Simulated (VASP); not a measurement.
# GaN in VASP: a series of runs, part 2 of 2

VASP 6.6.1.

## 3. Single point, LDA

This run uses another cell than the first one.

The input, INCAR:

```
ALGO = Normal ; DIPOL = 0.5 0.5 0.500
EDIFF = 1E-6 ; ENCUT = 520
GGA = CA ; GGA_COMPAT = False
IDIPOL = 3 ; ISIF = 2
ISMEAR = 0 ; LASPH = True
LCHARG = False ; LDIPOL = True
LREAL = False ; LWAVE = False
NBANDS = 16 ; NELM = 120
NELMDL = -8 ; PREC = Accurate
SIGMA = 0.02
```

The input, KPOINTS:

```
k-points
0
Gamma
  12 12 1
```

The input, POSCAR:

```
GaN
1.0
    3.2210000000      0.0000000000      0.0000000000
   -1.6105000000      2.7894678256      0.0000000000
    0.0000000000      0.0000000000     28.0000000000
Ga N
1 1
Direct
    0.3333333333      0.6666666667      0.5000000000
    0.6666666667      0.3333333333      0.5000000000
```

Potentials or basis: VASP PAW LDA potentials, release 64 (Ga_d, N).

Command:

```console
$ cat potpaw_LDA.64/Ga_d/POTCAR potpaw_LDA.64/N/POTCAR > POTCAR
$ mpirun -np 1 vasp_std > vasp.out
```

OUTCAR:

```text
EDIFF = 1E-6
   ENCUT = 520
   GGA = CA
   ISIF = 2
   ISMEAR = 0
   LASPH = True
   LREAL = False
   NELM = 120
   NELMDL = -8
   PREC = Accurate

 ion  position               nearest neighbor table
   1  0.333  0.667  0.500-   2 1.86   2 1.86   2 1.86
   2  0.667  0.333  0.500-   1 1.86   1 1.86   1 1.86

  LATTYP: Found a hexagonal cell.
 ALAT       =     3.2210000000
 C/A-ratio  =     8.6929524992

  Lattice vectors:

 A1 = (   3.2210000000,   0.0000000000,   0.0000000000)
 A2 = (  -1.6105000000,   2.7894678256,   0.0000000000)
 A3 = (   0.0000000000,   0.0000000000,  28.0000000000)

Analysis of symmetry for initial positions (statically):
=====================================================================
 Subroutine PRICEL returns:
 Original cell was already a primitive cell.

 Routine SETGRP: Setting up the symmetry group for a
 hexagonal supercell.

 Subroutine GETGRP returns: Found 12 space group operations
 (whereof 12 operations were pure point group operations)
 out of a pool of 24 trial point group operations.

The static configuration has the point symmetry D_3h.

Analysis of symmetry for dynamics (positions and initial velocities):
=====================================================================
 Subroutine PRICEL returns:
 Original cell was already a primitive cell.

 Routine SETGRP: Setting up the symmetry group for a
 hexagonal supercell.

 Subroutine GETGRP returns: Found 12 space group operations
 (whereof 12 operations were pure point group operations)
 out of a pool of 24 trial point group operations.

The dynamic configuration has the point symmetry D_3h.

 Subroutine INISYM returns: Found 12 space group operations
 (whereof 12 operations are pure point group operations),
 and found     1 'primitive' translations

----------------------------------------------------------------------------------------

                                     Primitive cell

  volume of cell :     251.5765

  direct lattice vectors                    reciprocal lattice vectors
     3.221000000  0.000000000  0.000000000     0.310462589  0.179245659  0.000000000
    -1.610500000  2.789467826  0.000000000     0.000000000  0.358491319  0.000000000
     0.000000000  0.000000000 28.000000000     0.000000000  0.000000000  0.035714286

  length of vectors
     3.221000000  3.221000000 28.000000000     0.358491319  0.358491319  0.035714286

  position of ions in fractional coordinates (direct lattice)
     0.333333333  0.666666667  0.500000000
     0.666666667  0.333333333  0.500000000

  ion indices of the primitive-cell ions
   primitive index   ion index
                 1           1
                 2           2

----------------------------------------------------------------------------------------

 KPOINTS: k-points

Automatic generation of k-mesh.
 Grid dimensions read from file:
 generate k-points for:   12   12    1

 Generating k-lattice:

  Cartesian coordinates                     Fractional coordinates (reciprocal lattice)
     0.025871882  0.014937138  0.000000000     0.083333333  0.000000000  0.000000000
     0.000000000  0.029874277  0.000000000     0.000000000  0.083333333  0.000000000
     0.000000000  0.000000000  0.035714286     0.000000000  0.000000000  1.000000000

  Length of vectors
     0.029874277  0.029874277  0.035714286

  Shift w.r.t. Gamma in fractional coordinates (k-lattice)
     0.000000000  0.000000000  0.000000000

 Subroutine IBZKPT returns following result:
 ===========================================

 Found     19 irreducible k-points:

 Following reciprocal coordinates:
            Coordinates               Weight
  0.000000  0.000000  0.000000      1.000000
  0.083333 -0.000000  0.000000      6.000000
  0.166667  0.000000  0.000000      6.000000
  0.250000 -0.000000  0.000000      6.000000
  0.333333  0.000000  0.000000      6.000000
  0.416667 -0.000000  0.000000      6.000000
[... 11 lines left out ...]
  0.333333  0.250000  0.000000     12.000000
  0.333333  0.333333  0.000000      2.000000
   k-points           NKPTS =     19   k-points in BZ     NKDIM =     19   number of bands    NBANDS=     16
   number of dos      NEDOS =    301   number of ions     NIONS =      2
   total plane-waves  NPLWV = 120960
   dimension x,y,z NGX =    24 NGY =   24 NGZ =  210
   dimension x,y,z NGXF=    48 NGYF=   48 NGZF=  420
   ions per type =               1   1
   NGX,Y,Z   is equivalent  to a cutoff of  12.39, 12.39, 12.47 a.u.
   NGXF,Y,Z  is equivalent  to a cutoff of  24.77, 24.77, 24.94 a.u.
 SYSTEM =  unknown system
   PREC   = accura    normal or accurate (medium, high low for compatibility)
   ISTART =      0    job   : 0-new  1-cont  2-samecut
   ICHARG =      2    charge: 1-file 2-atom 10-const
   ISPIN  =      1    spin polarized calculation?
   LNONCOLLINEAR =      F non collinear calculations
   LSORBIT =      F    spin-orbit coupling
   LASPH  =      T    aspherical Exc in radial PAW
   ENCUT  =  520.0 eV  38.22 Ry    6.18 a.u.   5.99  5.99 52.06*2*pi/ulx,y,z
   NELM   =    120;   NELMIN=  2; NELMDL= -8     # of ELM steps
   EDIFF  = 0.1E-05   stopping-criterion for ELM
   LREAL  =      F    real-space projection
   EDIFFG = 0.1E-04   stopping-criterion for IOM
   NSW    =      0    number of steps for IOM
   IBRION =     -1    ionic relax: 0-MD 1-quasi-New 2-CG
   NFREE  =      0    steps in history (QN), initial steepest desc. (CG)
   ISIF   =      2    stress and relaxation
   ISYM   =      2    0-nonsym 1-usesym 2-fastsym
   POTIM  = 0.5000    time-step for ionic-motion
   TEBEG  =    0.0;   TEEND  =   0.0 temperature during run
   PSTRESS=    0.0 pullay stress
   NELECT =      18.0000    total number of electrons
   NUPDOWN=      -1.0000    fix difference up-down
   EMIN   =  10.00;   EMAX   =-10.00  energy-range for DOS
   EFERMI =   0.00;   METHOD = LEGACY
   ISMEAR =     0;   SIGMA  =   0.02  broadening in eV -4-tet -1-fermi 0-gaus
   EFERMI_NEDOS =   21; number of points for ismear=-14 and -15
   IALGO  =     38    algorithm
   IMIX   =      4    mixing-type and parameters
     AMIX     =   0.40;   BMIX     =  1.00
     AMIX_MAG =   1.60;   BMIX_MAG =  1.00
  volume/ion in A,a.u.               =     125.79       848.86
  Fermi-wavevector in a.u.,A,eV,Ry     =   0.679635  1.284324  6.284579  0.461904
  Thomas-Fermi vector in A             =   1.757890
   LORBIT       =      0    0 simple, 1 ext, 2 COOP (PROOUT), +10 PAW based schemes
   GGA     = CA    functional components
   LHFCALC =     F    Hartree Fock is set to
   AEXX    =    0.0000 exact exchange contribution
   IVDW    =     0    specifies the selected vdW correction
   LEPSILON=     F    determine dielectric tensor
   LRPA    =     F    only Hartree local field effects (RPA)
 non-spin polarized calculation
 Gauss-broadening in eV      SIGMA  =   0.02
  energy-cutoff  :      520.00
  volume of cell :      251.58
 maximum number of plane-waves:      6852
 NGX is ok and might be reduce to    24
   NGX = 11   NGY = 11   NGZ =105

 dipolmoment           0.000000      0.000000      0.000000 electrons x Angstroem

 number of electron      17.9999990 magnetization

 dipolmoment           0.000000      0.000000     -0.000000 electrons x Angstroem

 Free energy of the ion-electron system (eV)
  ---------------------------------------------------
  ext. energy  EPLUGINS =         0.00000000
  ---------------------------------------------------
  free energy    TOTEN  =       -12.90281677 eV

  energy without entropy =      -12.90281677  energy(sigma->0) =      -12.90281677

 E-fermi :  -4.6047     XC(G=0):  -1.6373

 val. band max:       -4.7083825231   @ k =   0.3333   0.3333   0.0000
 cond. band min:      -2.6148858779   @ k =   0.0000   0.0000   0.0000
 fundamental gap:      2.0934966452
 Fermi energy:        -4.6046793427

 k-point     1 :       0.0000    0.0000    0.0000
  band No.  band energies     occupation
      1     -19.8836      2.00000
      2     -18.2327      2.00000
      3     -18.2327      2.00000
      4     -17.9883      2.00000
      5     -17.9883      2.00000
      6     -17.2151      2.00000
[... 338 lines left out ...]
      3     -18.0872      2.00000
      4     -18.0394      2.00000
      5     -17.9445      2.00000
      6     -15.5797      2.00000
[... 8 lines left out ...]
     15       6.6402      0.00000
     16       7.0673      0.00000

------------------------ aborting loop because EDIFF is reached ----------------------------------------

 vacuum level on the upper side and lower side of the slab       (xc-potential included)        -0.008        -0.008

  FORCE on cell =-STRESS in cart. coord.  units (eV):
  Direction    XX          YY          ZZ          XY          YZ          ZX
  --------------------------------------------------------------------------------------
  -------------------------------------------------------------------------------------
  Total       -2.1226781     -2.1226781     -0.0110682      0.0000000     -0.0000000      0.0000000
  in kB      -13.5183786    -13.5183786     -0.0704886      0.0000000     -0.0000000      0.0000000
  external PRESSURE =      -9.0357486 kB  Pullay stress =       0.0000000 kB

 VOLUME and BASIS-vectors are now :
 -----------------------------------------------------------------------------
  energy-cutoff  :      520.00
  volume of cell :      251.58
      direct lattice vectors                 reciprocal lattice vectors
     3.221000000  0.000000000  0.000000000     0.310462589  0.179245659  0.000000000
    -1.610500000  2.789467826  0.000000000     0.000000000  0.358491319  0.000000000
     0.000000000  0.000000000 28.000000000     0.000000000  0.000000000  0.035714286

 POSITION                                       TOTAL-FORCE (eV/Angst)
 -----------------------------------------------------------------------------------
     -0.00000      1.85965     14.00000        -0.000000      0.000000      0.000000
      1.61050      0.92982     14.00000         0.000000      0.000000      0.000000
 -----------------------------------------------------------------------------------
    total drift:                                0.000006     -0.000003     -0.000000

  FREE ENERGIE OF THE ION-ELECTRON SYSTEM (eV)
  ---------------------------------------------------
  free  energy   TOTEN  =       -12.9028167673 eV

  energy  without entropy=      -12.9028167673  energy(sigma->0) =      -12.90281677

 vacuum level on the upper side and lower side of the slab         0.939         0.939
```

OSZICAR:

```text
N       E                     dE             d eps       ncg     rms          rms(c)
DAV:   1     0.106396071038E+03    0.10640E+03   -0.75485E+03   680   0.872E+02
DAV:   2     0.372225644503E+01   -0.10267E+03   -0.93747E+02   776   0.198E+02
DAV:   3    -0.149608131334E+02   -0.18683E+02   -0.18414E+02   752   0.809E+01
[... 19 lines left out ...]
DAV:  23    -0.129027984883E+02   -0.15928E-04   -0.23376E-06   720   0.152E-02    0.682E-03
DAV:  24    -0.129028089538E+02   -0.10466E-04   -0.76546E-07   624   0.531E-03    0.325E-03
DAV:  25    -0.129028147135E+02   -0.57597E-05   -0.15820E-06   656   0.108E-02    0.146E-03
DAV:  26    -0.129028160461E+02   -0.13326E-05   -0.17288E-07   608   0.436E-03    0.113E-03
DAV:  27    -0.129028167673E+02   -0.72115E-06   -0.40924E-08   536   0.153E-03
   1 F= -.12902817E+02 E0= -.12902817E+02  d E =-.330169E-15
```

stdout:

```text
POSCAR found type information on POSCAR GaN
 POSCAR found :  2 types and       2 ions
 scaLAPACK will be used
 LDA part: xc-table for (Slater(with rela. corr.)+CA(PZ))
 , standard interpolation
 POSCAR, INCAR and KPOINTS ok, starting setup
 FFT: planning ... GRIDC
 FFT: planning ... GRID_SOFT
 FFT: planning ... GRID
 WAVECAR not read
 entering main loop
```

It took 86 s on 1 thread of Intel Xeon 8481C, shared host; peak memory 0.3 GiB.

Results:

```
Free energy            : -12.9028 eV
Band gap on the k mesh : 2.09 eV (least direct gap 2.47 eV)
```

Levels at points of the mesh, in eV from the valence-band top:
| k point | band 7 | band 8 | band 9 | band 10 | band 11 | band 12 |
| --- | --- | --- | --- | --- | --- | --- |
| (0.00, 0.00, 0.00) | -2.59 | -0.37 | -0.37 | 2.09 | 5.01 | 5.44 |
| (0.50, 0.00, 0.00) | -6.17 | -2.14 | -0.34 | 4.61 | 5.05 | 8.17 |
